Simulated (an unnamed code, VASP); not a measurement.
## Bi2H in VASP and in the unnamed code

INCAR

```
ALGO     = Normal         # electronic algorithm
EDIFF    = 1E-6           # SCF threshold, eV
ENCUT    = 520            # plane-wave cutoff, eV
GGA      = PE             # functional
ISIF     = 2              # what is computed and relaxed
ISMEAR   = 0              # smearing method
LASPH    = True           # aspherical terms in the spheres
LCHARG   = False          # write CHGCAR
LREAL    = False          # projectors in reciprocal space
LWAVE    = False          # write WAVECAR
NBANDS   = 22             # bands
NELM     = 80             # most SCF steps
PREC     = Accurate       # precision mode
SIGMA    = 0.1            # smearing width, eV
```

Contents of KPOINTS:

```
k-points
0
Gamma
  8 8 4
```

File POSCAR:

```
Bi2H
1.0
    2.1740658659     -1.4474630310     -0.0315594912
    2.1740658659      1.4474630310     -0.0315594912
   -0.4794871697      0.0000000000      4.3406119899
Bi H
2 1
Direct
    0.7702570565      0.7702570565      0.7321370904
    0.2297429435      0.2297429435      0.2678629096
    0.5000000000      0.5000000000      0.0000000000
```

Input for the unnamed code:

```yaml
crystal:
  lattice:
    - [2.1740658659, -1.447463031, -0.0315594912]
    - [2.1740658659, 1.447463031, -0.0315594912]
    - [-0.4794871697, 0.0, 4.3406119899]
  atoms:
    - { symbol: Bi, position: [0.7702570565, 0.7702570565, 0.7321370904] }
    - { symbol: Bi, position: [0.2297429435, 0.2297429435, 0.2678629096] }
    - { symbol: H, position: [0.5, 0.5, 0.0] }
basis:
  ecutwfc: 420
kpoints:
  mp_grid: { grid: [8, 8, 4] }
hamiltonian:
  xc: pbe
scf:
  occupations: { method: gaussian, width: 0.1 }
output:
  forces: true
  stress: true
  eigenvalues: true
```

Alike in both runs: task single point; functional PBE; k mesh 8 × 8 × 4; occupations gaussian, width 0.1 eV; no spin polarisation.

|  | VASP | unnamed code |
| --- | --- | --- |
| version | VASP 6.6.1 | unnamed code |
| potentials or method | VASP PAW PBE potentials, release 64 (Bi_d, H), cutoff 520 eV | scalar-relativistic, plane waves, PAW |
| valence electrons in the cell | 31 | 31 |

|  | VASP | unnamed code | unnamed code less VASP |
| --- | --- | --- | --- |
| gap on the k mesh at the Fermi level (eV) | none | none | - |
| rms of the force components (eV/Å) | 2.446 | 2.430 | -0.0161 |

Atom by atom the forces differ by 0.020 eV/Å (rms over components). A gap of «none» marks a metal or a gap that the smearing closes.

The k mesh is coarse, so the values compare programs but aren't converged. Spin-orbit coupling is off throughout.

How long it took:

- unnamed code: 3 s of wall time on 1 thread (processor not recorded), started by `dft run input.yaml --threads 1 --pin off --max-ram 1331MiB --backend cpu --events-out ev --progress --plain --runs-dir out`.

Each run was timed once on a shared host, so it is rough. A time includes anything else that the run computed. The unnamed code was a development build. These times show the scale of the cost.
